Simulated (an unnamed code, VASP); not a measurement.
Si2W: VASP beside the unnamed code

INCAR

```
SYSTEM = Si2W
ALGO = Normal ; EDIFF = 1E-7
ENCUT = 520 ; GGA = CA
ISIF = 2 ; ISMEAR = 0
LASPH = .TRUE. ; LCHARG = .TRUE.
LELF = .TRUE. ; LREAL = .FALSE.
LVHAR = .TRUE. ; LWAVE = .FALSE.
NBANDS = 43 ; NELM = 100
PREC = Accurate ; SIGMA = 0.03
```

The input KPOINTS:

```
k-points
0
G
  9 9 6
  0 0 0
```

Contents of POSCAR:

```
Si2W
1.0
    4.6354110315      0.0000000000      0.0000000000
   -2.3177055157      4.0143837103      0.0000000000
    0.0000000000      0.0000000000      6.3315079279
Si W
6 3
Direct
    0.8361210222      0.6722420443      0.5000000000
    0.1638789778      0.8361210222      0.8333333333
    0.6722420443      0.8361210222      0.1666666667
    0.1638789778      0.3277579557      0.5000000000
    0.8361210222      0.1638789778      0.8333333333
    0.3277579557      0.1638789778      0.1666666667
    0.0000000000      0.5000000000      0.1666666667
    0.5000000000      0.5000000000      0.8333333333
    0.5000000000      0.0000000000      0.5000000000
```

Input for the unnamed code:

```yaml
crystal:
  lattice:
    - [4.6354110315, 0.0, 0.0]
    - [-2.3177055157, 4.0143837103, 0.0]
    - [0.0, 0.0, 6.3315079279]
  atoms:
    - { symbol: Si, position: [0.8361210222, 0.6722420443, 0.5] }
    - { symbol: Si, position: [0.1638789778, 0.8361210222, 0.8333333333] }
    - { symbol: Si, position: [0.6722420443, 0.8361210222, 0.1666666667] }
    - { symbol: Si, position: [0.1638789778, 0.3277579557, 0.5] }
    - { symbol: Si, position: [0.8361210222, 0.1638789778, 0.8333333333] }
    - { symbol: Si, position: [0.3277579557, 0.1638789778, 0.1666666667] }
    - { symbol: W, position: [0.0, 0.5, 0.1666666667] }
    - { symbol: W, position: [0.5, 0.5, 0.8333333333] }
    - { symbol: W, position: [0.5, 0.0, 0.5] }
basis:
  ecutwfc: 420
kpoints:
  mp_grid: { grid: [9, 9, 6] }
hamiltonian:
  xc: lda
  pseudopotentials: { kind: paw, paw: { folder: soft_1 } }
scf:
  occupations: { method: gaussian, width: 0.03 }
output:
  forces: true
  stress: true
  eigenvalues: true
```

Alike in both runs: task single point; functional LDA; k mesh 9 × 9 × 6; occupations gaussian, width 0.03 eV; no spin polarisation.

```csv
,VASP,unnamed code
version,VASP 6.6.1,unnamed code
potentials or method,"VASP PAW LDA potentials, release 64 (Si, W_sv)","scalar-relativistic, plane waves, PAW"
plane-wave cutoff (eV),520,420
valence electrons in the cell,66,66
```

```tsv
	VASP	unnamed code	unnamed code less VASP
gap on the k mesh at the Fermi level (eV)	0.13	0.14	+0.004
least direct gap on the mesh (eV)	0.49	0.49	-0.001
pressure (GPa)	2.3	1.6	-0.71
traceless stress, the component that is largest in VASP (GPa)	10.98	10.89	-0.090
rms of the force components (eV/Å)	0.052	0.047	-0.0049
```

The unnamed code warns that its potentials were made for another functional, while VASP's fit it. LDA's correlation is that of Perdew and Zunger in VASP and of Perdew and Wang (1992) in the unnamed code. Atom by atom the forces differ by 0.005 eV/Å (rms over components).

Spin-orbit coupling is off throughout.

Cost of the runs:

- unnamed code: 11 s of wall time on 4 threads of an Arm Neoverse N1, started by `dft run input.yaml --threads 4 --pin off --max-ram 8192MiB --backend cpu --events-out ev --progress --plain --runs-dir out`.

Each time is that of a single run on a shared host, so it is rough. A time includes anything else that the run computed. The unnamed code was a development build.
